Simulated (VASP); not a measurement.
# SbWN (R3m) in VASP: electric field gradients with PBE+D3(BJ)

Aim: the electric field gradients of SbWN with PBE+D3(BJ).

Program: VASP 6.6.1. These are calculated values, not measurements. Logs are shortened: lines on timing, memory, paths and dates and some standing lists are left out, and cuts for length are marked.

## Step 1: The cell of the first run

The structure is trigonal, space group R3m (No. 160). Conventional cell: a = 3.391 Å, b = 3.391 Å, c = 14.939 Å, α = 90.00°, β = 90.00°, γ = 120.00°. Sb (site symmetry 3m) has 4 W at 2.80 to 2.93 Å and 6 N at 3.11 to 3.23 Å and 6 Sb at 3.39 Å within 3.7 Å. Within 2.6 Å of W (site symmetry 3m) lie 3 N at 1.97 Å. Within 2.6 Å of N (site symmetry 3m) lie 3 W at 1.97 Å.

## Step 2: Electric field gradients, PBE+D3(BJ)

Contents of INCAR:

```
SYSTEM = SbWN
ALGO = Fast ; EDIFF = 1E-8
ENCUT = 520 ; GGA = PE
ISIF = 2 ; ISMEAR = -1
IVDW = 12 ; LASPH = .True.
LCHARG = .False. ; LEFG = .True.
LREAL = .False. ; LWAVE = .False.
NBANDS = 19 ; NELM = 100
PREC = Accurate ; SIGMA = 0.15
```

Contents of KPOINTS:

```
k-points
0
Gamma
  15 15 15
  0 0 0
```

Contents of POSCAR:

```
SbWN
1.0
    1.6953169651      0.9787917062      4.9797551593
   -1.6953169651      0.9787917062      4.9797551593
    0.0000000000     -1.9575834123      4.9797551593
Sb W N
1 1 1
Direct
    0.2309951099      0.2309951099      0.2309951099
    0.0432601017      0.0432601017      0.0432601017
    0.7257447884      0.7257447884      0.7257447884
```

Potentials or basis: VASP PAW PBE potentials, release 64 (Sb, W_sv, N).

Launch:

```console
$ cat potpaw_PBE.64/Sb/POTCAR potpaw_PBE.64/W_sv/POTCAR potpaw_PBE.64/N/POTCAR > POTCAR
$ mpirun -np 1 vasp_std > vasp.out
```

OUTCAR:

```text
SYSTEM = SbWN
   EDIFF = 1E-8
   ENCUT = 520
   GGA = PE
   ISIF = 2
   ISMEAR = -1
   IVDW = 12
   LASPH = .True.
   LREAL = .False.
   NELM = 100
   PREC = Accurate
 IVDW          = 12

 ion  position               nearest neighbor table
   1  0.231  0.231  0.231-   2 2.80   2 2.93   2 2.93   2 2.93
   2  0.043  0.043  0.043-   3 1.97   3 1.97   3 1.97   1 2.80   1 2.93   1 2.93   1 2.93
   3  0.726  0.726  0.726-   2 1.97   2 1.97   2 1.97

  LATTYP: Found a trigonal (rhomboedric) cell.
 ALAT       =     5.3507096971
 COS(alpha) =     0.7992252777

  Lattice vectors:

 A1 = (   1.6953169651,   0.9787917062,   4.9797551593)
 A2 = (  -1.6953169651,   0.9787917062,   4.9797551593)
 A3 = (   0.0000000000,  -1.9575834123,   4.9797551593)

Analysis of symmetry for initial positions (statically):
=====================================================================
 Subroutine PRICEL returns:
 Original cell was already a primitive cell.

 Routine SETGRP: Setting up the symmetry group for a
 trigonal (rhombohedral) supercell.

 Subroutine GETGRP returns: Found  6 space group operations
 (whereof  6 operations were pure point group operations)
 out of a pool of 12 trial point group operations.

The static configuration has the point symmetry C_3v.

Analysis of symmetry for dynamics (positions and initial velocities):
=====================================================================
 Subroutine PRICEL returns:
 Original cell was already a primitive cell.

 Routine SETGRP: Setting up the symmetry group for a
 trigonal (rhombohedral) supercell.

 Subroutine GETGRP returns: Found  6 space group operations
 (whereof  6 operations were pure point group operations)
 out of a pool of 12 trial point group operations.

The dynamic configuration has the point symmetry C_3v.

 Subroutine INISYM returns: Found  6 space group operations
 (whereof  6 operations are pure point group operations),
 and found     1 'primitive' translations

----------------------------------------------------------------------------------------

                                     Primitive cell

[... 131 lines left out ...]

 Free energy of the ion-electron system (eV)
  ---------------------------------------------------
  ext. energy  EPLUGINS =         0.00000000
  ---------------------------------------------------
  free energy    TOTEN  =       -25.12248670 eV

  energy without entropy =      -25.01126065  energy(sigma->0) =      -25.06687367

 E-fermi :   9.2896     XC(G=0): -11.5453

 val. band max:        9.2857252451   @ k =  -0.1333  -0.4667   0.0667
 cond. band min:       9.2921747464   @ k =   0.4667   0.3333   0.0667
 fundamental gap:      0.0064495013
 Fermi energy:         9.2896303483

 k-point     1 :       0.0000    0.0000    0.0000
  band No.  band energies     occupation
      1     -65.3510      2.00000
      2     -29.6302      2.00000
      3     -29.6302      2.00000
      4     -29.5014      2.00000
      5      -7.3040      2.00000
      6      -1.9615      2.00000
[... 505 lines left out ...]
      6      -1.6490      2.00000
[... 11 lines left out ...]
     18      15.3057      0.00000
     19      17.9452      0.00000

 [... further k-points ...]

------------------------ aborting loop because EDIFF is reached ----------------------------------------

 Edisp (eV)   -1.32597

 E8    (eV) :    -0.6062

  FORCE on cell =-STRESS in cart. coord.  units (eV):
  Direction    XX          YY          ZZ          XY          YZ          ZX
  --------------------------------------------------------------------------------------
  -------------------------------------------------------------------------------------
  Total       0.27580     0.27580    -0.03107     0.00000    -0.00000     0.00000
  in kB       8.91260     8.91260    -1.00391     0.00000    -0.00000     0.00000
  external pressure =        5.61 kB  Pullay stress =        0.00 kB

 VOLUME and BASIS-vectors are now :
 -----------------------------------------------------------------------------
  energy-cutoff  :      520.00
  volume of cell :       49.58
      direct lattice vectors                 reciprocal lattice vectors
     1.695316965  0.978791706  4.979755159     0.294930099  0.170277972  0.066937695
    -1.695316965  0.978791706  4.979755159    -0.294930099  0.170277972  0.066937695
     0.000000000 -1.957583412  4.979755159     0.000000000 -0.340555944  0.066937695

 POSITION                                       TOTAL-FORCE (eV/Angst)
 -----------------------------------------------------------------------------------
      0.00000      0.00000      3.45090         0.000000     -0.000000     -0.008900
      0.00000      0.00000      0.64627         0.000000     -0.000000     -0.023009
      0.00000      0.00000     10.84209         0.000000      0.000000      0.031909
 -----------------------------------------------------------------------------------
    total drift:                                0.000000      0.000000     -0.000012

  FREE ENERGIE OF THE ION-ELECTRON SYSTEM (eV)
  ---------------------------------------------------
  free  energy   TOTEN  =       -26.4484549448 eV

  energy  without entropy=      -26.3372288999  energy(sigma->0) =      -26.39284192

 Electric field gradients (V/A^2)
---------------------------------------------------------------------
 ion       V_xx      V_yy      V_zz      V_xy      V_xz      V_yz
---------------------------------------------------------------------
   1      88.398    88.398  -176.795     0.000     0.000    -0.000
   2    -120.231  -120.231   240.463     0.000     0.000    -0.000
   3     -11.722   -11.722    23.444    -0.000    -0.000    -0.000
---------------------------------------------------------------------

 Electric field gradients after diagonalization (V/A^2)
 (convention: |V_zz| > |V_xx| > |V_yy|)
----------------------------------------------------------------------
 ion       V_xx      V_yy      V_zz     asymmetry (V_yy - V_xx)/ V_zz
----------------------------------------------------------------------
   1      88.398    88.398  -176.795       0.000
   2    -120.231  -120.231   240.463       0.000
   3     -11.722   -11.722    23.444       0.000
----------------------------------------------------------------------

           NMR quadrupolar parameters

 Cq : quadrupolar parameter    Cq=e*Q*V_zz/h
 eta: asymmetry parameters     (V_yy - V_xx)/ V_zz
 Q  : nuclear electric quadrupole moment in mb (millibarn)
----------------------------------------------------------------------
 ion       Cq(MHz)       eta       Q (mb)
----------------------------------------------------------------------
   1      -0.427       0.000       1.000
   2       0.581       0.000       1.000
   3       0.057       0.000       1.000
----------------------------------------------------------------------
```

OSZICAR:

```text
N       E                     dE             d eps       ncg     rms          rms(c)
DAV:   1     0.189597639802E+03    0.18960E+03   -0.12346E+04 13088   0.125E+03
DAV:   2    -0.185178073052E+02   -0.20812E+03   -0.20390E+03 16115   0.348E+02
DAV:   3    -0.285362432520E+02   -0.10018E+02   -0.98755E+01 15236   0.751E+01
DAV:   4    -0.286854537537E+02   -0.14921E+00   -0.14896E+00 15054   0.103E+01
DAV:   5    -0.286878784672E+02   -0.24247E-02   -0.24246E-02 15168   0.135E+00    0.300E+01
RMM:   6    -0.258093812339E+02    0.28785E+01   -0.11110E+01 16245   0.194E+01    0.985E+00
RMM:   7    -0.251969155664E+02    0.61247E+00   -0.13148E+00 14366   0.907E+00    0.822E+00
RMM:   8    -0.251255356812E+02    0.71380E-01   -0.12980E-01 17040   0.274E+00    0.113E+00
RMM:   9    -0.251221432972E+02    0.33924E-02   -0.30611E-02 18227   0.115E+00    0.196E-01
RMM:  10    -0.251224076078E+02   -0.26431E-03   -0.43569E-03 18220   0.491E-01    0.885E-02
RMM:  11    -0.251224708264E+02   -0.63219E-04   -0.72777E-04 18263   0.226E-01    0.292E-02
RMM:  12    -0.251224859583E+02   -0.15132E-04   -0.13843E-04 18552   0.871E-02    0.156E-02
RMM:  13    -0.251224866631E+02   -0.70480E-06   -0.20601E-05 17683   0.354E-02    0.727E-03
RMM:  14    -0.251224864717E+02    0.19139E-06   -0.49124E-06 18273   0.183E-02    0.165E-03
RMM:  15    -0.251224867007E+02   -0.22897E-06   -0.10660E-06 17253   0.888E-03    0.147E-03
RMM:  16    -0.251224866838E+02    0.16845E-07   -0.30119E-07 18418   0.474E-03    0.236E-04
RMM:  17    -0.251224866966E+02   -0.12804E-07   -0.54686E-08 12696   0.184E-03    0.381E-04
RMM:  18    -0.251224866971E+02   -0.51477E-09   -0.12273E-08  9671   0.881E-04
   1 F= -.26448455E+02 E0= -.26392842E+02  d E =-.111226E+00
```

stdout:

```text
POSCAR found type information on POSCAR SbW N
 POSCAR found :  3 types and       3 ions
 scaLAPACK will be used
 LDA part: xc-table for (Slater+PW92), standard interpolation
 POSCAR, INCAR and KPOINTS ok, starting setup
 FFT: planning ... GRIDC
 FFT: planning ... GRID_SOFT
 FFT: planning ... GRID
 WAVECAR not read
 entering main loop
WARNING in EDDRMM: call to ZHEGV failed, returncode =   8  4     17
WARNING in EDDRMM: call to ZHEGV failed, returncode =   8  4     17
ion   1

ion   2

ion   3
```

Wall time 10 min (1 thread of Intel Xeon Platinum 8488C (Sapphire Rapids), shared host); peak memory 0.53 GiB.

Results:

| Item | Value |
| --- | --- |
| Free energy | -26.4485 eV |
| Pressure | 0.6 GPa |
| Largest force | 0.032 eV/Å |
| Band gap on the k mesh | zero (bands 12 and 13 overlap by 1.81 eV) |
| Largest electric field gradient by atom | Sb -176.8; W +240.5; N +23.4 V/Å² |
| Dispersion energy per atom | -0.442 eV |

Forces in eV/Å, atoms in the order of the input:
```
Sb   0.000  0.000 -0.009
W    0.000  0.000 -0.023
N    0.000  0.000  0.032
```

Levels at points of the mesh, in eV from the Fermi level:
| k point | band 8 | band 9 | band 10 | band 11 | band 12 | band 13 | band 14 | band 15 | band 16 | band 17 |
| --- | --- | --- | --- | --- | --- | --- | --- | --- | --- | --- |
| (0.00, 0.00, 0.00) | -6.90 | -5.92 | -0.25 | -0.25 | 0.48 | 1.37 | 2.76 | 4.67 | 4.67 | 7.06 |

Electric field gradients, principal values (V/Å²):
```csv
atom,least,middle,greatest (by size)
1 Sb,88.398,88.398,-176.795
2 W,-120.231,-120.231,240.463
3 N,-11.722,-11.722,23.444
```

Caveat: without QUAD_EFG the Cq values of the log hold for a quadrupole moment of 1 mb, not for the nuclei; spin-orbit coupling is left out, which moves the levels of the heavy elements.
